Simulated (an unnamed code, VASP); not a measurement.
**RbCl: VASP beside the unnamed code**

```
Rb Cl
1.0
     0.00000    3.25203    3.25203
     3.25203    0.00000    3.25203
     3.25203    3.25203    0.00000
Rb Cl
1 1
Cartesian
  0.0000 0.0000 0.0000
  3.2520 3.2520 3.2520
```

Change from the starting cell: volume scaled by 0.98, PAW files.

Alike in both runs: task electric field gradients; functional PBE; k mesh 6 × 6 × 6; occupations fermi-dirac, width 0.03 eV; no spin polarisation.

```csv
,VASP,unnamed code
version,VASP 6.6.1,unnamed code
potentials or method,"VASP PAW PBE potentials, release 64 (Rb_sv, Cl)","PAW with the unnamed code's default frozen-core files, scalar-relativistic"
plane-wave cutoff (eV),400,420
valence electrons in the cell,16,16
```

|  | VASP | unnamed code | unnamed code less VASP |
| --- | --- | --- | --- |
| gap on the k mesh at the Fermi level (eV) | 5.11 | 5.12 | +0.004 |
| pressure (GPa) | 1.6 | 1.6 | -0.01 |
